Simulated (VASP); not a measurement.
# HfSi2 in VASP: settings compared, part 2 of 2

VASP 6.6.1. The steps go on from the part before.

**4. Single point, r2SCAN**

This run uses another cell than the first one.

Input file POSCAR:

```
HfSi2
1.0
    3.6597919922      0.0000000000      0.0000000000
    0.0000000000      3.6825349252      0.0000000000
    0.0000000000      0.0000000000     28.0079004132
Si Hf
8 4
Direct
    0.7500000000      0.0000000000      0.2677815862
    0.2500000000      0.0000000000      0.3696042041
    0.7500000000      0.5000000000      0.3698978676
    0.2500000000      0.5000000000      0.4717204855
    0.7500000000      0.5000000000      0.5282795145
    0.2500000000      0.5000000000      0.6301021324
    0.7500000000      0.0000000000      0.6303957959
    0.2500000000      0.0000000000      0.7322184138
    0.2500000000      0.5000000000      0.2944477347
    0.7500000000      0.0000000000      0.4450543370
    0.2500000000      0.0000000000      0.5549456630
    0.7500000000      0.5000000000      0.7055522653
```

Input file INCAR.step1:

```
SYSTEM = HfSi2
PREC = Accurate
ENCUT = 440
ISMEAR = 0
SIGMA = 0.1
LREAL = .FALSE.
LASPH = .TRUE.
NELM = 120
LDIPOL = .TRUE.
IDIPOL = 3
DIPOL = 0.5 0.5 0.500
NBANDS = 48
GGA = PE
ALGO = Normal
EDIFF = 1E-5
LWAVE = .TRUE.
LCHARG = .FALSE.
GGA_COMPAT = .FALSE.
NELMDL = -8
```

Input file INCAR.step2:

```
SYSTEM = HfSi2
PREC = Accurate
ENCUT = 440
EDIFF = 1E-6
ISMEAR = 0
SIGMA = 0.1
LREAL = .FALSE.
LASPH = .TRUE.
NELM = 120
ALGO = Normal
ISIF = 2
LWAVE = .FALSE.
LCHARG = .FALSE.
LDIPOL = .TRUE.
IDIPOL = 3
DIPOL = 0.5 0.5 0.500
METAGGA = R2SCAN
LMIXTAU = .TRUE.
NBANDS = 48
ISTART = 1
GGA_COMPAT = .FALSE.
```

Input file KPOINTS:

```
regular mesh
0
G
  10 10 1
  0 0 0
```

Potentials or basis: VASP PAW PBE potentials, release 64 (Si, Hf_pv).

On the command line:

```sh
$ cat potpaw_PBE.64/Si/POTCAR potpaw_PBE.64/Hf_pv/POTCAR > POTCAR
$ cp INCAR.step1 INCAR
$ mpirun -np 1 vasp_std > vasp.out
$ cp INCAR.step2 INCAR
$ mpirun -np 1 vasp_std > vasp.out
```

OUTCAR:

```text
SYSTEM = HfSi2
   PREC = Accurate
   ENCUT = 440
   EDIFF = 1E-6
   ISMEAR = 0
   LREAL = .FALSE.
   LASPH = .TRUE.
   NELM = 120
   ISIF = 2
   METAGGA = R2SCAN
   ISTART = 1

 ion  position               nearest neighbor table
   1  0.750  0.000  0.268-   9 2.70   9 2.70   9 2.70   9 2.70
   2  0.250  0.000  0.370-   3 2.60   3 2.60   3 2.60   3 2.60  10 2.80  10 2.80   9 2.80   9 2.80

   3  0.750  0.500  0.370-   2 2.60   2 2.60   2 2.60   2 2.60   9 2.80   9 2.80  10 2.80  10 2.80

   4  0.250  0.500  0.472-   5 2.42   5 2.42  10 2.70  10 2.70  10 2.70  10 2.70  11 2.97  11 2.97

   5  0.750  0.500  0.528-   4 2.42   4 2.42  11 2.70  11 2.70  11 2.70  11 2.70  10 2.97  10 2.97

   6  0.250  0.500  0.630-   7 2.60   7 2.60   7 2.60   7 2.60  12 2.80  12 2.80  11 2.80  11 2.80

   7  0.750  0.000  0.630-   6 2.60   6 2.60   6 2.60   6 2.60  11 2.80  11 2.80  12 2.80  12 2.80

   8  0.250  0.000  0.732-  12 2.70  12 2.70  12 2.70  12 2.70
   9  0.250  0.500  0.294-   1 2.70   1 2.70   1 2.70   1 2.70   3 2.80   3 2.80   2 2.80   2 2.80

  10  0.750  0.000  0.445-   4 2.70   4 2.70   4 2.70   4 2.70   2 2.80   2 2.80   3 2.80   3 2.80
                             5 2.97   5 2.97  11 3.58  11 3.58
  11  0.250  0.000  0.555-   5 2.70   5 2.70   5 2.70   5 2.70   7 2.80   7 2.80   6 2.80   6 2.80
                             4 2.97   4 2.97  10 3.58  10 3.58
  12  0.750  0.500  0.706-   8 2.70   8 2.70   8 2.70   8 2.70   6 2.80   6 2.80   7 2.80   7 2.80

  LATTYP: Found a simple orthorhombic cell.
 ALAT       =     3.6597919922
 B/A-ratio  =     1.0062142693
 C/A-ratio  =     7.6528667402

  Lattice vectors:

 A1 = (   3.6597919922,   0.0000000000,   0.0000000000)
 A2 = (   0.0000000000,   3.6825349252,   0.0000000000)
 A3 = (   0.0000000000,   0.0000000000,  28.0079004132)

Analysis of symmetry for initial positions (statically):
=====================================================================
 Subroutine PRICEL returns:
 Original cell was already a primitive cell.

 Routine SETGRP: Setting up the symmetry group for a
 simple orthorhombic supercell.

 Subroutine GETGRP returns: Found  8 space group operations
 (whereof  4 operations were pure point group operations)
 out of a pool of  8 trial point group operations.

The static configuration has the point symmetry C_2h.
 The point group associated with its full space group is D_2h.

Analysis of symmetry for dynamics (positions and initial velocities):
=====================================================================
 Subroutine PRICEL returns:
 Original cell was already a primitive cell.

 Routine SETGRP: Setting up the symmetry group for a
 simple orthorhombic supercell.

 Subroutine GETGRP returns: Found  8 space group operations
 (whereof  4 operations were pure point group operations)
 out of a pool of  8 trial point group operations.

The dynamic configuration has the point symmetry C_2h.
 The point group associated with its full space group is D_2h.

 Subroutine INISYM returns: Found  8 space group operations
 (whereof  4 operations are pure point group operations),
 and found     1 'primitive' translations

----------------------------------------------------------------------------------------

                                     Primitive cell

  volume of cell :     377.4712

[... 98 lines left out ...]
 SYSTEM =  HfSi2
   PREC   = accura    normal or accurate (medium, high low for compatibility)
   ISTART =      1    job   : 0-new  1-cont  2-samecut
   ICHARG =      0    charge: 1-file 2-atom 10-const
   ISPIN  =      1    spin polarized calculation?
   LNONCOLLINEAR =      F non collinear calculations
   LSORBIT =      F    spin-orbit coupling
   LASPH  =      T    aspherical Exc in radial PAW
   ENCUT  =  440.0 eV  32.34 Ry    5.69 a.u.   6.26  6.30 47.90*2*pi/ulx,y,z
   NELM   =    120;   NELMIN=  2; NELMDL=  0     # of ELM steps
   EDIFF  = 0.1E-05   stopping-criterion for ELM
   LREAL  =      F    real-space projection
   EDIFFG = 0.1E-04   stopping-criterion for IOM
   NSW    =      0    number of steps for IOM
   IBRION =     -1    ionic relax: 0-MD 1-quasi-New 2-CG
   NFREE  =      0    steps in history (QN), initial steepest desc. (CG)
   ISIF   =      2    stress and relaxation
   ISYM   =      2    0-nonsym 1-usesym 2-fastsym
   POTIM  = 0.5000    time-step for ionic-motion
   TEBEG  =    0.0;   TEEND  =   0.0 temperature during run
   PSTRESS=    0.0 pullay stress
   NELECT =      72.0000    total number of electrons
   NUPDOWN=      -1.0000    fix difference up-down
   EMIN   =  10.00;   EMAX   =-10.00  energy-range for DOS
   EFERMI =   0.00;   METHOD = LEGACY
   ISMEAR =     0;   SIGMA  =   0.10  broadening in eV -4-tet -1-fermi 0-gaus
   EFERMI_NEDOS =   21; number of points for ismear=-14 and -15
   IALGO  =     38    algorithm
   IMIX   =      4    mixing-type and parameters
     AMIX     =   0.40;   BMIX     =  1.00
     AMIX_MAG =   1.60;   BMIX_MAG =  1.00
  volume/ion in A,a.u.               =      31.46       212.28
  Fermi-wavevector in a.u.,A,eV,Ry     =   0.942376  1.780833 12.082970  0.888073
  Thomas-Fermi vector in A             =   2.069980
   LORBIT       =      0    0 simple, 1 ext, 2 COOP (PROOUT), +10 PAW based schemes
   METAGGA = R2SCAN    functional components
   LHFCALC =     F    Hartree Fock is set to
   AEXX    =    0.0000 exact exchange contribution
   IVDW    =     0    specifies the selected vdW correction
   LEPSILON=     F    determine dielectric tensor
   LRPA    =     F    only Hartree local field effects (RPA)
 non-spin polarized calculation
 Gauss-broadening in eV      SIGMA  =   0.10
  energy-cutoff  :      440.00
  volume of cell :      377.47
 maximum number of plane-waves:      7972
 NGX is ok and might be reduce to    28

 number of electron      71.9999994 magnetization

 dipolmoment           0.000000      0.000000      0.000000 electrons x Angstroem

 Free energy of the ion-electron system (eV)
  ---------------------------------------------------
  ext. energy  EPLUGINS =         0.00000000
  ---------------------------------------------------
  free energy    TOTEN  =      -254.30869330 eV

  energy without entropy =     -254.29123179  energy(sigma->0) =     -254.29996255

 E-fermi :   2.1558     XC(G=0):  -6.9801

 val. band max:        2.1428067003   @ k =   0.2000   0.1000   0.0000
 cond. band min:       2.1611662780   @ k =   0.3000   0.0000   0.0000
 fundamental gap:      0.0183595777
 Fermi energy:         2.1557542574

 k-point     1 :       0.0000    0.0000    0.0000
  band No.  band energies     occupation
      1     -29.7539      2.00000
      2     -29.6623      2.00000
      3     -29.6448      2.00000
      4     -29.6432      2.00000
      5     -29.6207      2.00000
      6     -29.5920      2.00000
[... 1213 lines left out ...]
     47       6.1060      0.00000
     48       6.1060      0.00000

 [... further k-points ...]

------------------------ aborting loop because EDIFF is reached ----------------------------------------

 vacuum level on the upper side and lower side of the slab       (xc-potential included)         0.004         0.004

  FORCE on cell =-STRESS in cart. coord.  units (eV):
  Direction    XX          YY          ZZ          XY          YZ          ZX
  --------------------------------------------------------------------------------------
  -------------------------------------------------------------------------------------
  Total       -6.1710016     -5.9264605     -2.9978268      0.0000000      0.0000000      0.0000000
  in kB      -26.1928291    -25.1548738    -12.7242823      0.0000000      0.0000000      0.0000000
  external PRESSURE =     -21.3573284 kB  Pullay stress =       0.0000000 kB

 VOLUME and BASIS-vectors are now :
 -----------------------------------------------------------------------------
  energy-cutoff  :      440.00
  volume of cell :      377.47
      direct lattice vectors                 reciprocal lattice vectors
     3.659791992  0.000000000  0.000000000     0.273239573  0.000000000  0.000000000
     0.000000000  3.682534925  0.000000000     0.000000000  0.271552075  0.000000000
     0.000000000  0.000000000 28.007900413     0.000000000  0.000000000  0.035704211

 POSITION                                       TOTAL-FORCE (eV/Angst)
 -----------------------------------------------------------------------------------
      2.74484      0.00000      7.50000        -0.000000      0.000000      0.620959
      0.91495      0.00000     10.35184        -0.000000     -0.000000     -0.135004
      2.74484      1.84127     10.36006        -0.000000      0.000000     -0.128819
      0.91495      1.84127     13.21190        -0.000000      0.000000      0.113504
      2.74484      1.84127     14.79600        -0.000000      0.000000     -0.113504
      0.91495      1.84127     17.64784        -0.000000      0.000000      0.128819
      2.74484      0.00000     17.65606         0.000000      0.000000      0.135004
      0.91495      0.00000     20.50790        -0.000000      0.000000     -0.620959
      0.91495      1.84127      8.24686        -0.000000     -0.000000     -0.332189
      2.74484      0.00000     12.46504        -0.000000      0.000000      0.150775
      0.91495      0.00000     15.54286         0.000000      0.000000     -0.150775
      2.74484      1.84127     19.76104        -0.000000      0.000000      0.332189
 -----------------------------------------------------------------------------------
    total drift:                                0.000000     -0.000000      0.000000

  FREE ENERGIE OF THE ION-ELECTRON SYSTEM (eV)
  ---------------------------------------------------
  free  energy   TOTEN  =      -254.3086932993 eV

  energy  without entropy=     -254.2912317928  energy(sigma->0) =     -254.29996255

 vacuum level on the upper side and lower side of the slab         6.509         6.509
```

Wall time 60 min (1 thread of Oxide Virtual Turin-like, shared host); peak memory 0.62 GiB.

Results:

```
Free energy            : -254.3087 eV
Largest force          : 0.621 eV/Å
Band gap on the k mesh : zero (bands 36 and 37 overlap by 0.93 eV)
```

Forces on the atoms (eV/Å):
```
Si   0.000  0.000  0.621
Si   0.000  0.000 -0.135
Si   0.000  0.000 -0.129
Si   0.000  0.000  0.114
Si   0.000  0.000 -0.114
Si   0.000  0.000  0.129
Si   0.000  0.000  0.135
Si   0.000  0.000 -0.621
Hf   0.000  0.000 -0.332
Hf   0.000  0.000  0.151
Hf   0.000  0.000 -0.151
Hf   0.000  0.000  0.332
```

Caveat: the PAW data sets were made with another functional, which shifts forces and pressure a little; spin-orbit coupling is left out, which moves the levels of the heavy elements.

**5. Summary**

```tsv
level	cell	cutoff (eV)	gap on the mesh (eV)	largest force (eV/Å)
PBE	a = 3.660, b = 3.683, c = 18.008 Å, 12 atoms	520	none	0.52
PBE	a = 3.660, b = 3.683, c = 28.008 Å, 12 atoms	520	none	0.54
r2SCAN	a = 3.660, b = 3.683, c = 28.008 Å, 12 atoms	440	none	0.62
```

Alike in all rows: task single point; potentials or basis VASP PAW PBE potentials, release 64 (Si, Hf_pv); no spin polarisation; k mesh 10 × 10 × 1; smearing gaussian 0.1 eV.

Caveats: spin-orbit coupling is left out, which moves the levels of the heavy elements; the PAW data sets were made with another functional, which shifts forces and pressure a little (at least some runs).

Absolute energies hang on the potentials; compare differences alone.

The gap in the log of VASP goes by the Fermi energy; the results here count the filled bands.